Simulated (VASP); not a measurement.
# Bi4Se3 (Pm-3m) in VASP: a series of runs, part 2 of 2

VASP 6.6.1. The steps go on from the part before.

### Step 3. Single point, PBE

This run uses another cell than the first one, of 32.76 Å³/atom, 1.034 times its volume.

The input, INCAR:

```
PREC     = Accurate       # precision mode
ENCUT    = 520            # plane-wave cutoff, eV
EDIFF    = 1E-6           # SCF threshold, eV
ISMEAR   = 0              # smearing method
SIGMA    = 0.1            # smearing width, eV
LREAL    = F              # projectors in reciprocal space
LASPH    = T              # aspherical terms in the spheres
NELM     = 100            # most SCF steps
ALGO     = Normal         # electronic algorithm
ISIF     = 2              # what is computed and relaxed
LWAVE    = F              # write WAVECAR
LCHARG   = F              # write CHGCAR
GGA      = PE             # functional
NBANDS   = 48             # bands
```

The input, KPOINTS:

```
regular mesh
0
Gamma
  4 4 4
```

The input, POSCAR:

```
Bi4Se3
1.0
    6.1206108884      0.0000000000      0.0000000000
    0.0000000000      6.1206108884      0.0000000000
    0.0000000000      0.0000000000      6.1206108884
Bi Se
4 3
Direct
    0.5000000000      0.0000000000      0.0000000000
    0.0000000000      0.5000000000      0.0000000000
    0.0000000000      0.0000000000      0.5000000000
    0.0000000000      0.0000000000      0.0000000000
    0.0000000000      0.5000000000      0.5000000000
    0.5000000000      0.0000000000      0.5000000000
    0.5000000000      0.5000000000      0.0000000000
```

Potentials or basis: VASP PAW PBE potentials, release 64 (Bi_d, Se).

The run is started by

```bash
cat potpaw_PBE.64/Bi_d/POTCAR potpaw_PBE.64/Se/POTCAR > POTCAR
mpirun -np 1 vasp_std > vasp.out
```

OUTCAR:

```text
PREC = Accurate
   ENCUT = 520
   EDIFF = 1E-6
   ISMEAR = 0
   LREAL = F
   LASPH = T
   NELM = 100
   ISIF = 2
   GGA = PE

 ion  position               nearest neighbor table
   1  0.500  0.000  0.000-   4 3.06   6 3.06   7 3.06   6 3.06   7 3.06   4 3.06
   2  0.000  0.500  0.000-   4 3.06   5 3.06   7 3.06   5 3.06   4 3.06   7 3.06
   3  0.000  0.000  0.500-   4 3.06   5 3.06   6 3.06   4 3.06   5 3.06   6 3.06
   4  0.000  0.000  0.000-   1 3.06   2 3.06   3 3.06   3 3.06   2 3.06   1 3.06
   5  0.000  0.500  0.500-   2 3.06   3 3.06   2 3.06   3 3.06
   6  0.500  0.000  0.500-   1 3.06   3 3.06   1 3.06   3 3.06
   7  0.500  0.500  0.000-   1 3.06   2 3.06   1 3.06   2 3.06
[... 703 lines left out ...]
  Total       -0.1417656     -0.1417656     -0.1417656     -0.0000000     -0.0000000      0.0000000
  in kB       -0.9905975     -0.9905975     -0.9905975     -0.0000000     -0.0000000      0.0000000
  external PRESSURE =      -0.9905975 kB  Pullay stress =       0.0000000 kB

 VOLUME and BASIS-vectors are now :
 -----------------------------------------------------------------------------
  energy-cutoff  :      520.00
  volume of cell :      229.29
      direct lattice vectors                 reciprocal lattice vectors
     6.120610888  0.000000000  0.000000000     0.163382384  0.000000000  0.000000000
     0.000000000  6.120610888  0.000000000     0.000000000  0.163382384  0.000000000
     0.000000000  0.000000000  6.120610888     0.000000000  0.000000000  0.163382384

 POSITION                                       TOTAL-FORCE (eV/Angst)
 -----------------------------------------------------------------------------------
      3.06031      0.00000      0.00000         0.000000      0.000000      0.000000
      0.00000      3.06031      0.00000         0.000000      0.000000      0.000000
      0.00000      0.00000      3.06031         0.000000      0.000000      0.000000
      0.00000      0.00000      0.00000         0.000000      0.000000      0.000000
      0.00000      3.06031      3.06031         0.000000      0.000000      0.000000
      3.06031      0.00000      3.06031         0.000000      0.000000      0.000000
      3.06031      3.06031      0.00000         0.000000      0.000000      0.000000
 -----------------------------------------------------------------------------------
    total drift:                                0.000000      0.000000      0.000000

  FREE ENERGIE OF THE ION-ELECTRON SYSTEM (eV)
  ---------------------------------------------------
  free  energy   TOTEN  =       -26.1446097153 eV

  energy  without entropy=      -26.1325364045  energy(sigma->0) =      -26.13857306
```

stdout:

```text
POSCAR found type information on POSCAR BiSe
 POSCAR found :  2 types and       7 ions
 scaLAPACK will be used
 LDA part: xc-table for (Slater+PW92), standard interpolation
 POSCAR, INCAR and KPOINTS ok, starting setup
 FFT: planning ... GRIDC
 FFT: planning ... GRID_SOFT
 FFT: planning ... GRID
 WAVECAR not read
 entering main loop
```

Wall time 98 s (1 thread of Intel Xeon Platinum 8259CL at 2.50GHz (Skylake/Cascade Lake), shared host); peak memory 0.36 GiB.

Results:

| Property | Result |
| --- | --- |
| Free energy | -26.1446 eV |
| Pressure | -0.1 GPa |
| Band gap on the k mesh | zero (band 39 reaches 4.23 eV, above the bottom of band 40 at 4.22 eV) |

Caveat: spin-orbit coupling is left out, which moves the levels of the heavy elements.

### Step 4. Single point, PBE

This run uses another cell than the first one, of 32.83 Å³/atom, 1.037 times its volume.

The input, INCAR:

```
ALGO = Normal ; EDIFF = 1E-6
ENCUT = 520 ; GGA = PE
ISIF = 2 ; ISMEAR = 0
LASPH = True ; LCHARG = False
LREAL = False ; LWAVE = False
NBANDS = 48 ; NELM = 80
PREC = Accurate ; SIGMA = 0.1
```

The input, KPOINTS:

```
k-points
0
Gamma
  6 6 6
```

Edit POSCAR of step 3 so:

```diff
@@ -2,5 +2,5 @@
 1.0
-    6.1206108884      0.0000000000      0.0000000000
-    0.0000000000      6.1206108884      0.0000000000
-    0.0000000000      0.0000000000      6.1206108884
+    6.1249377539      0.0000000000      0.0000000000
+    0.0000000000      6.1249377539      0.0000000000
+    0.0000000000      0.0000000000      6.1249377539
 Bi Se
```

The run is started by

```bash
cat potpaw_PBE.64/Bi_d/POTCAR potpaw_PBE.64/Se/POTCAR > POTCAR
mpirun -np 1 vasp_std > vasp.out
```

It took 3 min on 1 thread of Intel Xeon 6975P-C, shared host; peak memory 0.42 GiB.

Results (log left out):

| Property | Result |
| --- | --- |
| Free energy | -26.2032 eV |
| Pressure | 0.0 GPa |

Levels at points of the mesh, in eV from the Fermi level:
| k point | band 35 | band 36 | band 37 | band 38 | band 39 | band 40 | band 41 | band 42 | band 43 | band 44 |
| --- | --- | --- | --- | --- | --- | --- | --- | --- | --- | --- |
| (0.00, 0.00, 0.00) | -2.43 | -2.43 | -0.45 | -0.45 | -0.45 | 3.76 | 3.76 | 3.76 | 3.76 | 3.76 |
| (0.50, 0.00, 0.00) | -1.68 | -0.82 | -0.68 | -0.68 | -0.25 | 0.44 | 1.31 | 2.34 | 3.79 | 3.79 |
| (0.50, 0.50, 0.00) | -1.07 | -0.94 | -0.87 | -0.87 | -0.63 | 0.27 | 0.57 | 1.08 | 1.09 | 1.48 |
| (0.50, 0.50, 0.50) | -0.37 | -0.37 | -0.37 | -0.14 | -0.14 | -0.03 | -0.03 | 0.14 | 0.14 | 0.14 |

Caveat: spin-orbit coupling is left out, which moves the levels of the heavy elements.

### Step 5. Overview

```csv
cell,k mesh,pressure (GPa)
"a = 6.052 Å, 7 atoms",4 × 4 × 4,1.7
"a = 6.121 Å, 7 atoms",4 × 4 × 4,-0.1
"a = 6.125 Å, 7 atoms",6 × 6 × 6,0.0
```

Alike in all rows: task single point; level PBE; potentials or basis VASP PAW PBE potentials, release 64 (Bi_d, Se); no spin polarisation; cutoff (eV) 520; smearing gaussian 0.1 eV.

Caveats: spin-orbit coupling is left out, which moves the levels of the heavy elements.

Total energies depend on the potentials used, so only differences within one code and one set of settings carry meaning.
